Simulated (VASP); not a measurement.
Input of a VASP 6.6.1 run:

Contents of POSCAR:

```
ScSi15O32
1.0
   -5.0813926894      5.0813926894      7.0944098913
    5.0813926894     -5.0813926894      7.0944098913
    5.0813926894      5.0813926894     -7.0944098913
Si Sc O
15 1 32
Direct
    0.1223924411      0.1208181656      0.7433423650
    0.0804416276      0.6117408928      0.1895099037
    0.6094548110      0.0774567617      0.1893475034
    0.4985209224      0.2772036083      0.0117168121
    0.4436096903      0.7658191278      0.4769278132
    0.9857834142      0.2663681829      0.5138690420
    0.9751177046      0.7825211058     -0.0083895072
    0.0145946876      0.2346735513      0.0120720279
    0.0285160620      0.7455810636      0.5136955175
    0.5336959479      0.2109069240      0.4766081777
    0.5175204043      0.7088602863     -0.0082540207
    0.1586725643      0.1526409650      0.3110053896
    0.1445777324      0.6432283395      0.7886114954
    0.6380397349      0.1374316273      0.7748082993
    0.6529139043      0.6582823135      0.3109335152
    0.5923288081      0.5918056687      0.6837588138
    0.0653590463      0.1289844201      0.8712157673
    0.0253880088      0.6422895494      0.3269744406
    0.5359775857      0.0732214837      0.2997828833
    0.5379992270      0.5768945632      0.8371058980
    0.0228256730      0.4571804855      0.6580257500
    0.0556007345      0.9630024923      0.1849357595
    0.5746575048      0.4625889582      0.1917880454
    0.5105813923      0.9570754213      0.6478735849
    0.3067987192      0.2412229814      0.8701342610
    0.2642825614      0.7270718873      0.3007046765
    0.8020688055      0.1842656114      0.3276645958
    0.8001602955      0.7597207532      0.8365847528
    0.3486275567      0.1748768541      0.4202733333
    0.3290774107      0.6594758733      0.9233558572
    0.8232774620      0.1512849523      0.9101233409
    0.8462758770      0.7102750917      0.4623492471
    0.1181887700      0.2298133590      0.1925241435
    0.1338414749      0.6959880751      0.6552806906
    0.6381761929      0.1905270542      0.6474486354
    0.6305816997      0.7222912868      0.1854159769
    0.0593630403      0.4200431625      0.0738040832
    0.1132606366      0.9369162514      0.6146745291
    0.6088438873      0.3847474452      0.5332886779
    0.5775538310      0.8897092754      0.0408122890
    0.1162863619      0.2517067225      0.4620833003
    0.0954338634      0.7629457039      0.9234607185
    0.5883984844      0.2590694004      0.9103747799
    0.5716797727      0.7448514683      0.4196303374
    0.5157757914      0.1537770460      0.0737545364
    0.4253298840      0.6487957865      0.5338550900
    1.0016326449      0.1734278498      0.6121217444
    0.9638792444      0.6511702873      0.0411651243
```

INCAR.step1

```
  ALGO = Normal
  EDIFF = 1E-5
  ENCUT = 520
  GGA = PE
  GGA_COMPAT = F
  ISIF = 2
  ISMEAR = -1
  LASPH = T
  LCHARG = F
  LREAL = Auto
  LWAVE = T
  NBANDS = 162
  NELECT = 264.0
  NELM = 120
  PREC = Accurate
  SIGMA = 0.01
```

The input INCAR.step2:

```
  ALGO = Normal
  EDIFF = 1E-6
  ENCUT = 520
  GGA = PE
  GGA_COMPAT = F
  HFSCREEN = 0.2079
  ISIF = 2
  ISMEAR = -1
  ISTART = 1
  LASPH = T
  LCHARG = F
  LHFCALC = T
  LREAL = Auto
  LWAVE = F
  NBANDS = 162
  NELECT = 264.0
  NELM = 120
  PREC = Accurate
  PRECFOCK = Fast
  SIGMA = 0.01
```

Contents of KPOINTS:

```
k-points
0
Gamma
  1 1 1
```

Potentials or basis: VASP PAW PBE potentials, release 64 (Si, Sc_sv, O).

Launch:

```console
$ cat potpaw_PBE.64/Si/POTCAR potpaw_PBE.64/Sc_sv/POTCAR potpaw_PBE.64/O/POTCAR > POTCAR
$ cp INCAR.step1 INCAR
$ mpirun -np 1 vasp_gam > vasp.out
$ cp INCAR.step2 INCAR
$ mpirun -np 1 vasp_gam > vasp.out
```

Task: What does it give for the largest force?

Result: 0.565 eV/Å.

Forces on the atoms (eV/Å):
```
Si  -0.017 -0.015 -0.001
Si  -0.040 -0.063  0.000
Si  -0.066 -0.039  0.011
Si   0.050 -0.052  0.013
Si   0.034 -0.010  0.007
Si   0.041 -0.004 -0.025
Si   0.047 -0.045  0.036
Si  -0.054  0.056 -0.010
Si  -0.003  0.044  0.017
Si  -0.013  0.037 -0.017
Si  -0.050  0.048 -0.035
Si   0.053  0.073  0.003
Si   0.042  0.045  0.003
Si   0.028  0.026  0.001
Si   0.071  0.047 -0.005
Sc   0.006  0.004  0.003
O    0.199 -0.148  0.257
O    0.120  0.069  0.220
O    0.226 -0.010  0.401
O    0.555 -0.043 -0.011
O   -0.202  0.139  0.262
O   -0.123 -0.109  0.276
O   -0.099 -0.134  0.213
O   -0.196  0.054  0.268
O   -0.142  0.198 -0.262
O   -0.018  0.221 -0.402
O    0.065  0.119 -0.220
O   -0.041  0.552  0.003
O   -0.073 -0.133  0.161
O   -0.062 -0.187  0.266
O    0.065 -0.168  0.291
O   -0.205 -0.169  0.212
O   -0.144 -0.097 -0.216
O    0.152 -0.195 -0.246
O    0.057 -0.194 -0.269
O   -0.109 -0.125 -0.275
O    0.148  0.047 -0.198
O    0.174 -0.087 -0.301
O   -0.196  0.047 -0.526
O    0.243  0.112 -0.297
O   -0.172 -0.199 -0.216
O   -0.188 -0.064 -0.273
O   -0.171  0.062 -0.291
O   -0.132 -0.067 -0.154
O    0.051  0.140  0.195
O    0.046 -0.199  0.527
O   -0.064  0.177  0.310
O    0.107  0.244  0.295
```

Caveat: the k points lie up to 0.76 Å⁻¹ apart; the cell carries a net charge on a neutralising background, which shifts energy and pressure; the PAW data sets were made with another functional, which shifts forces and pressure a little.

Time and hardware: the HSE06 single point behind this (48 atoms in its input) took 45 min (wall time) on one MPI rank of Intel Xeon 8259CL. The host was shared with other jobs, which can slow a run.
